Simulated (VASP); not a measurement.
Write the native input for VASP 6.6.1 that does the following.

| Property | Result |
| --- | --- |
| Task | single point |
| Functional | PBE |
| Potentials or basis | VASP PAW PBE potentials, release 64 (Mg, Si) |
| Cutoff | 600 eV |
| k mesh | 6 × 6 × 6 |
| Occupations | fermi-dirac, width 0.2 eV |
| Spin | no spin polarisation |
| Dipole correction | no |
| Further INCAR settings | ALGO = Normal; EDIFF = 1e-06; NBANDS = 11 |

The structure of Mg2Si lies in POSCAR:

```
Mg2Si
1.0
    0.0000000000      3.1689705500      3.1689705500
    3.1689705500      0.0000000000      3.1689705500
    3.1689705500      3.1689705500      0.0000000000
Mg Si
2 1
Direct
    0.2500000000      0.2500000000      0.2500000000
    0.7500000000      0.7500000000      0.7500000000
    0.0000000000      0.0000000000      0.0000000000
```

One way to write it, as run:

INCAR

```
SYSTEM = Mg2Si
  PREC = Accurate
  ENCUT = 600
  EDIFF = 1E-6
  ISMEAR = -1
  SIGMA = 0.2
  LREAL = .False.
  LASPH = .True.
  NELM = 120
  ALGO = Normal
  ISIF = 2
  LWAVE = .False.
  LCHARG = .False.
  GGA = PE
  NBANDS = 11
  GGA_COMPAT = .False.
```

KPOINTS

```
Automatic mesh
0
Gamma
  6 6 6
  0 0 0
```

Potentials or basis: VASP PAW PBE potentials, release 64 (Mg, Si).

The run is started by

```console
$ cat potpaw_PBE.64/Mg/POTCAR potpaw_PBE.64/Si/POTCAR > POTCAR
$ mpirun -np 1 vasp_std > vasp.out
```

Results of the run:

The pressure is 0.6 GPa. The band gap on the k mesh is 0.21 eV (least direct gap 1.91 eV).

Caveat: semilocal functionals underestimate gaps, and a narrow one can read as zero.

Wall time 14 s on 1 thread of Intel Xeon 8259CL, on a shared host, peak memory 0.2 GiB.
